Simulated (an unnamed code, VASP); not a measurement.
**TiAl3 in VASP and in the unnamed code**

```
CELL_PARAMETERS angstrom
-1.92267 1.92267 4.31140
1.92267 -1.92267 4.31140
1.92267 1.92267 -4.31140
ATOMIC_POSITIONS crystal
Ti 0.99339 0.99339 0.00000
Al 0.51218 0.51218 0.00000
Al 0.74978 0.24978 0.50000
Al 0.24978 0.74978 0.50000
```

Change from the starting cell: mode 4 (195.7 1/cm) frozen in, largest displacement +0.105 Å.

Alike in both runs: task single point; functional PBE; k mesh 18 × 18 × 18; occupations gaussian, width 0.15 eV; no spin polarisation.

```csv
,VASP,unnamed code
version,VASP 6.6.1,unnamed code
potentials or method,"VASP PAW PBE potentials, release 64 (Ti_sv, Al)","scalar-relativistic, plane waves, PAW"
plane-wave cutoff (eV),520,420
valence electrons in the cell,21,21
```

```csv
,VASP,unnamed code,unnamed code less VASP
gap on the k mesh at the Fermi level (eV),none,none,-
pressure (GPa),0.2,0.2,+0.03
rms of the force components (eV/Å),0.161,0.161,+0.0001
```

Atom by atom the forces differ by 0.000 eV/Å (rms over components). A gap of «none» marks a metal or a gap that the smearing closes. With one functional, cell and mesh, what is left measures potentials, basis and numerics.

Run times:

|  | VASP | unnamed code |
| --- | --- | --- |
| wall time | not given | 31 s |
| run on | 1 core | 2 threads |
| processor | AMD EPYC 9R45 (Zen 5) | Arm Neoverse V1 |
| launch command | `mpirun -np 1 vasp_std > vasp.out` | `dft run input.yaml --threads 2 --pin off --max-ram 5120MiB --backend cpu --events-out ev --progress --plain --runs-dir out` |

Each run was timed once on a shared host, so it is rough. A run may also have computed things that aren't shown. The unnamed code was a development build. These times show the scale of the cost.
